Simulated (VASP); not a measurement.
Input of a VASP 6.6.1 run:

File INCAR:

```
SYSTEM = PtI3
PREC = Accurate
ENCUT = 520
EDIFF = 1E-6
ISMEAR = -1
SIGMA = 0.02
LREAL = .FALSE.
LASPH = .TRUE.
NELM = 60
ALGO = Normal
ISIF = 2
LWAVE = .FALSE.
LCHARG = .FALSE.
LDIPOL = .TRUE.
IDIPOL = 3
DIPOL = 0.5 0.5 0.317
GGA = PS
NBANDS = 41
```

Contents of KPOINTS:

```
Automatic mesh
0
G
  6 6 1
  0 0 0
```

The input POSCAR:

```
PtI3
1.0
    6.6927239559      0.0000000000      0.0000000000
   -3.3463619780      5.7960689664      0.0000000000
    0.0000000000      0.0000000000     30.4639999978
Pt I
2 6
Direct
    0.3333333333      0.6666666667      0.3172925420
    0.6666666667      0.3333333333      0.3172925420
    0.3337099852      0.0000000000      0.3680574161
    0.0000000000      0.3337099852      0.3680574161
    0.6662900148      0.6662900148      0.3680574161
    0.6662900148      0.0000000000      0.2665276679
    0.0000000000      0.6662900148      0.2665276679
    0.3337099852      0.3337099852      0.2665276679
```

Potentials or basis: VASP PAW PBE potentials, release 64 (Pt, I).

Run with:

```console
$ cat potpaw_PBE.64/Pt/POTCAR potpaw_PBE.64/I/POTCAR > POTCAR
$ mpirun -np 1 vasp_std > vasp.out
```

(1) What does it give for the band gap on the k mesh?

(2) Predict the largest force.

Results:

(1) zero (bands 31 and 32 overlap by 0.11 eV).

(2) 0.016 eV/Å.

Caveat: the PAW data sets were made with another functional, which shifts forces and pressure a little; spin-orbit coupling is left out, which moves the levels of the heavy elements.

The PBEsol single point behind this (8 atoms in its input) took 8.4 min (wall time) on one MPI rank of Intel Xeon 6975P-C (Granite Rapids). The host was shared with other jobs, which can slow a run.
